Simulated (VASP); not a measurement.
# Cd2TeO (P-6m2) in VASP: single point with PBE

Aim: the single point of Cd2TeO with PBE.

Program: VASP 6.6.1. These are calculated values, not measurements. Logs are shortened: lines on timing, memory, paths and dates and some standing lists are left out, and cuts for length are marked.

## 1. The cell of the first run

Symmetry: P-6m2, No. 187, hexagonal system. The conventional cell has a = 3.601 Å, b = 3.601 Å, c = 7.338 Å, α = 90.00°, β = 90.00°, γ = 120.00°. Cd (site symmetry 3m) has 3 O at 2.50 Å and 1 Cd at 2.77 Å and 3 Te at 3.09 Å within 3.3 Å. Te (site symmetry -6m2) has 6 Cd at 3.09 Å and 6 Te at 3.60 Å and 6 O at 4.22 Å within 4.3 Å. O (site symmetry -6m2) has 6 Cd at 2.50 Å within 3.3 Å.

The cell was generated, and may not be a known phase.

## 2. Single point, PBE

Input file INCAR:

```
PREC     = Accurate       # precision mode
ENCUT    = 600            # plane-wave cutoff, eV
EDIFF    = 1E-6           # SCF threshold, eV
ISMEAR   = 0              # smearing method
SIGMA    = 0.15           # smearing width, eV
LREAL    = False          # projectors in reciprocal space
LASPH    = True           # aspherical terms in the spheres
NELM     = 120            # most SCF steps
ALGO     = Normal         # electronic algorithm
ISIF     = 2              # what is computed and relaxed
LWAVE    = False          # write WAVECAR
LCHARG   = False          # write CHGCAR
GGA      = PE             # functional
NBANDS   = 26             # bands
GGA_COMPAT= False
```

Input file KPOINTS:

```
Automatic mesh
0
Gamma
  4 4 3
```

Input file POSCAR:

```
Cd2TeO
1.0
    3.6010508355      0.0000000026      0.0000000000
   -1.8005254200      3.1186015025      0.0000000000
    0.0000000000      0.0000000000      7.3383430025
Cd Te O
2 1 1
Direct
    0.6666666667      0.3333333333      0.6889622201
    0.6666666667      0.3333333333      0.3110377799
    0.0000000000      0.0000000000      0.0000000000
    0.3333333333      0.6666666667      0.5000000000
```

Potentials or basis: VASP PAW PBE potentials, release 64 (Cd, Te, O).

Command:

```sh
> cat potpaw_PBE.64/Cd/POTCAR potpaw_PBE.64/Te/POTCAR potpaw_PBE.64/O/POTCAR > POTCAR
> mpirun -np 1 vasp_std > vasp.out
```

OUTCAR:

```text
PREC = Accurate
   ENCUT = 600
   EDIFF = 1E-6
   ISMEAR = 0
   LREAL = False
   LASPH = True
   NELM = 120
   ISIF = 2
   GGA = PE

 ion  position               nearest neighbor table
   1  0.667  0.333  0.689-   4 2.50   4 2.50   4 2.50   2 2.77   3 3.09   3 3.09   3 3.09
   2  0.667  0.333  0.311-   4 2.50   4 2.50   4 2.50   1 2.77   3 3.09   3 3.09   3 3.09
   3  0.000  0.000  0.000-   1 3.09   2 3.09   1 3.09   2 3.09   1 3.09   2 3.09
   4  0.333  0.667  0.500-   1 2.50   2 2.50   1 2.50   2 2.50   1 2.50   2 2.50

  LATTYP: Found a hexagonal cell.
 ALAT       =     3.6010508355
 C/A-ratio  =     2.0378337707

  Lattice vectors:

 A1 = (   3.6010508355,   0.0000000026,   0.0000000000)
 A2 = (  -1.8005254200,   3.1186015025,   0.0000000000)
 A3 = (   0.0000000000,   0.0000000000,   7.3383430025)

Analysis of symmetry for initial positions (statically):
=====================================================================
 Subroutine PRICEL returns:
 Original cell was already a primitive cell.

 Routine SETGRP: Setting up the symmetry group for a
 hexagonal supercell.

 Subroutine GETGRP returns: Found 12 space group operations
 (whereof 12 operations were pure point group operations)
 out of a pool of 24 trial point group operations.

The static configuration has the point symmetry D_3h.

Analysis of symmetry for dynamics (positions and initial velocities):
=====================================================================
 Subroutine PRICEL returns:
 Original cell was already a primitive cell.

 Routine SETGRP: Setting up the symmetry group for a
 hexagonal supercell.

 Subroutine GETGRP returns: Found 12 space group operations
 (whereof 12 operations were pure point group operations)
 out of a pool of 24 trial point group operations.

The dynamic configuration has the point symmetry D_3h.

 Subroutine INISYM returns: Found 12 space group operations
 (whereof 12 operations are pure point group operations),
 and found     1 'primitive' translations

----------------------------------------------------------------------------------------

                                     Primitive cell

  volume of cell :      82.4114

  direct lattice vectors                    reciprocal lattice vectors
     3.601050836  0.000000003  0.000000000     0.277696718  0.160328275  0.000000000
    -1.800525420  3.118601502  0.000000000    -0.000000000  0.320656550  0.000000000
     0.000000000  0.000000000  7.338343003     0.000000000  0.000000000  0.136270545

  length of vectors
     3.601050836  3.601050835  7.338343003     0.320656550  0.320656550  0.136270545

  position of ions in fractional coordinates (direct lattice)
     0.666666667  0.333333333  0.688962220
     0.666666667  0.333333333  0.311037780
     0.000000000  0.000000000  0.000000000
     0.333333333  0.666666667  0.500000000

  ion indices of the primitive-cell ions
   primitive index   ion index
                 1           1
                 2           2
                 3           3
                 4           4

----------------------------------------------------------------------------------------

 KPOINTS: Automatic mesh

Automatic generation of k-mesh.
 Grid dimensions read from file:
 generate k-points for:    4    4    3

 Generating k-lattice:

  Cartesian coordinates                     Fractional coordinates (reciprocal lattice)
     0.069424180  0.040082069  0.000000000     0.250000000  0.000000000  0.000000000
    -0.000000000  0.080164138  0.000000000     0.000000000  0.250000000  0.000000000
     0.000000000  0.000000000  0.045423515     0.000000000  0.000000000  0.333333333

  Length of vectors
     0.080164138  0.080164138  0.045423515

  Shift w.r.t. Gamma in fractional coordinates (k-lattice)
     0.000000000  0.000000000  0.000000000

 Subroutine IBZKPT returns following result:
 ===========================================

 Found      8 irreducible k-points:

 Following reciprocal coordinates:
            Coordinates               Weight
  0.000000  0.000000  0.000000      1.000000
  0.250000  0.000000  0.000000      6.000000
  0.500000  0.000000  0.000000      3.000000
  0.250000  0.250000  0.000000      6.000000
  0.000000  0.000000  0.333333      2.000000
  0.250000  0.000000  0.333333     12.000000
  0.500000  0.000000  0.333333      6.000000
  0.250000  0.250000  0.333333     12.000000
   k-points           NKPTS =      8   k-points in BZ     NKDIM =      8   number of bands    NBANDS=     26
   number of dos      NEDOS =    301   number of ions     NIONS =      4
   total plane-waves  NPLWV =  54000
   dimension x,y,z NGX =    30 NGY =   30 NGZ =   60
   dimension x,y,z NGXF=    60 NGYF=   60 NGZF=  120
   ions per type =               2   1   1
   NGX,Y,Z   is equivalent  to a cutoff of  13.85, 13.85, 13.59 a.u.
   NGXF,Y,Z  is equivalent  to a cutoff of  27.70, 27.70, 27.19 a.u.
 SYSTEM =  unknown system
   PREC   = accura    normal or accurate (medium, high low for compatibility)
   ISTART =      0    job   : 0-new  1-cont  2-samecut
   ICHARG =      2    charge: 1-file 2-atom 10-const
   ISPIN  =      1    spin polarized calculation?
   LNONCOLLINEAR =      F non collinear calculations
   LSORBIT =      F    spin-orbit coupling
   LASPH  =      T    aspherical Exc in radial PAW
   ENCUT  =  600.0 eV  44.10 Ry    6.64 a.u.   7.19  7.19 14.66*2*pi/ulx,y,z
   NELM   =    120;   NELMIN=  2; NELMDL= -5     # of ELM steps
   EDIFF  = 0.1E-05   stopping-criterion for ELM
   LREAL  =      F    real-space projection
   EDIFFG = 0.1E-04   stopping-criterion for IOM
   NSW    =      0    number of steps for IOM
   IBRION =     -1    ionic relax: 0-MD 1-quasi-New 2-CG
   NFREE  =      0    steps in history (QN), initial steepest desc. (CG)
   ISIF   =      2    stress and relaxation
   ISYM   =      2    0-nonsym 1-usesym 2-fastsym
   POTIM  = 0.5000    time-step for ionic-motion
   TEBEG  =    0.0;   TEEND  =   0.0 temperature during run
   PSTRESS=    0.0 pullay stress
   NELECT =      36.0000    total number of electrons
   NUPDOWN=      -1.0000    fix difference up-down
   EMIN   =  10.00;   EMAX   =-10.00  energy-range for DOS
   EFERMI =   0.00;   METHOD = LEGACY
   ISMEAR =     0;   SIGMA  =   0.15  broadening in eV -4-tet -1-fermi 0-gaus
   EFERMI_NEDOS =   21; number of points for ismear=-14 and -15
   IALGO  =     38    algorithm
   IMIX   =      4    mixing-type and parameters
     AMIX     =   0.40;   BMIX     =  1.00
     AMIX_MAG =   1.60;   BMIX_MAG =  1.00
  volume/ion in A,a.u.               =      20.60       139.03
  Fermi-wavevector in a.u.,A,eV,Ry     =   1.242167  2.347355 20.993498  1.542979
  Thomas-Fermi vector in A             =   2.376533
   LORBIT       =      0    0 simple, 1 ext, 2 COOP (PROOUT), +10 PAW based schemes
   GGA     = PE    functional components
   LHFCALC =     F    Hartree Fock is set to
   AEXX    =    0.0000 exact exchange contribution
   IVDW    =     0    specifies the selected vdW correction
   LEPSILON=     F    determine dielectric tensor
   LRPA    =     F    only Hartree local field effects (RPA)
 non-spin polarized calculation
 Gauss-broadening in eV      SIGMA  =   0.15
  energy-cutoff  :      600.00
  volume of cell :       82.41
 maximum number of plane-waves:      2768
 NGX is ok and might be reduce to    30

 number of electron      35.9999995 magnetization

 Free energy of the ion-electron system (eV)
  ---------------------------------------------------
  ext. energy  EPLUGINS =         0.00000000
  ---------------------------------------------------
  free energy    TOTEN  =       -10.90354175 eV

  energy without entropy =      -10.87012631  energy(sigma->0) =      -10.88683403

 E-fermi :   4.6215     XC(G=0): -10.4416

 val. band max:        4.6138817998   @ k =   0.2500   0.0000   0.3333
 cond. band min:       4.6447810112   @ k =   0.2500   0.0000   0.0000
 fundamental gap:      0.0308992114
 Fermi energy:         4.6215248147

 k-point     1 :       0.0000    0.0000    0.0000
  band No.  band energies     occupation
      1     -13.4576      2.00000
      2      -8.3661      2.00000
      3      -4.8938      2.00000
      4      -4.6144      2.00000
      5      -4.6144      2.00000
      6      -4.3913      2.00000
[... 18 lines left out ...]
     25      13.9116      0.00000
     26      14.0591      0.00000

 k-point     2 :       0.2500    0.0000    0.0000
  band No.  band energies     occupation
      1     -13.3602      2.00000
      2      -7.7318      2.00000
      3      -4.8709      2.00000
      4      -4.6217      2.00000
      5      -4.5057      2.00000
      6      -4.4714      2.00000
[... 18 lines left out ...]
     25      11.8955      0.00000
     26      13.3253      0.00000

 k-point     3 :       0.5000    0.0000    0.0000
  band No.  band energies     occupation
      1     -13.2634      2.00000
      2      -6.7896      2.00000
      3      -4.9552      2.00000
      4      -4.6725      2.00000
      5      -4.6532      2.00000
      6      -4.6290      2.00000
[... 18 lines left out ...]
     25      11.9090      0.00000
     26      13.3436      0.00000

 k-point     4 :       0.2500    0.2500    0.0000
  band No.  band energies     occupation
      1     -13.2640      2.00000
      2      -6.8481      2.00000
      3      -4.9232      2.00000
      4      -4.6190      2.00000
      5      -4.5210      2.00000
      6      -4.4654      2.00000
[... 18 lines left out ...]
     25      11.5889      0.00000
     26      13.2149      0.00000

 k-point     5 :       0.0000    0.0000    0.3333
  band No.  band energies     occupation
      1     -13.4559      2.00000
      2      -8.3761      2.00000
      3      -4.9080      2.00000
      4      -4.5999      2.00000
      5      -4.5999      2.00000
      6      -4.3884      2.00000
[... 18 lines left out ...]
     25      13.1046      0.00000
     26      13.1046      0.00000

 k-point     6 :       0.2500    0.0000    0.3333
  band No.  band energies     occupation
      1     -13.3596      2.00000
      2      -7.7188      2.00000
      3      -4.8739      2.00000
      4      -4.6040      2.00000
      5      -4.6012      2.00000
      6      -4.4510      2.00000
[... 18 lines left out ...]
     25      12.0660      0.00000
     26      13.6133      0.00000

 k-point     7 :       0.5000    0.0000    0.3333
  band No.  band energies     occupation
      1     -13.2633      2.00000
      2      -6.7834      2.00000
      3      -4.8787      2.00000
      4      -4.6752      2.00000
      5      -4.6476      2.00000
      6      -4.5370      2.00000
[... 18 lines left out ...]
     25      11.0185      0.00000
     26      12.8186      0.00000

 k-point     8 :       0.2500    0.2500    0.3333
  band No.  band energies     occupation
      1     -13.2639      2.00000
      2      -6.8250      2.00000
      3      -4.8646      2.00000
      4      -4.7725      2.00000
      5      -4.4919      2.00000
      6      -4.4083      2.00000
[... 18 lines left out ...]
     25      11.1840      0.00000
     26      12.9477      0.00000

------------------------ aborting loop because EDIFF is reached ----------------------------------------

  FORCE on cell =-STRESS in cart. coord.  units (eV):
  Direction    XX          YY          ZZ          XY          YZ          ZX
  --------------------------------------------------------------------------------------
  -------------------------------------------------------------------------------------
  Total        0.1001934      0.1001934      0.2177959      0.0000000      0.0000000      0.0000000
  in kB        1.9478818      1.9478818      4.2342166      0.0000000      0.0000000      0.0000000
  external PRESSURE =       2.7099934 kB  Pullay stress =       0.0000000 kB

 VOLUME and BASIS-vectors are now :
 -----------------------------------------------------------------------------
  energy-cutoff  :      600.00
  volume of cell :       82.41
      direct lattice vectors                 reciprocal lattice vectors
     3.601050836  0.000000003  0.000000000     0.277696718  0.160328275  0.000000000
    -1.800525420  3.118601502  0.000000000    -0.000000000  0.320656550  0.000000000
     0.000000000  0.000000000  7.338343003     0.000000000  0.000000000  0.136270545

 POSITION                                       TOTAL-FORCE (eV/Angst)
 -----------------------------------------------------------------------------------
      1.80053      1.03953      5.05584         0.000000      0.000000      0.083304
      1.80053      1.03953      2.28250         0.000000      0.000000     -0.083304
      0.00000      0.00000      0.00000        -0.000000      0.000000      0.000000
     -0.00000      2.07907      3.66917        -0.000000     -0.000000      0.000000
 -----------------------------------------------------------------------------------
    total drift:                                0.000000     -0.000000      0.000000

  FREE ENERGIE OF THE ION-ELECTRON SYSTEM (eV)
  ---------------------------------------------------
  free  energy   TOTEN  =       -10.9035417535 eV

  energy  without entropy=      -10.8701263060  energy(sigma->0) =      -10.88683403
```

Wall time 40 s (1 thread of Intel Xeon 8481C, shared host); peak memory 0.23 GiB.

Results:

```yaml
Free_energy: -10.9035 eV
Pressure: 0.3 GPa
Largest_force: 0.083 eV/Å
Band_gap_on_the_k_mesh: zero (bands 18 and 19 overlap by 1.53 eV)
```

Forces in eV/Å, atoms in the order of the input:
```
Cd   0.000  0.000  0.083
Cd   0.000  0.000 -0.083
Te   0.000  0.000  0.000
O    0.000  0.000  0.000
```

Caveat: the k points lie up to 0.50 Å⁻¹ apart, too coarse for converged energies and pressures of a metal; spin-orbit coupling is left out, which moves the levels of the heavy elements.

The gap in the log of VASP goes by the Fermi energy; the results here count the filled bands.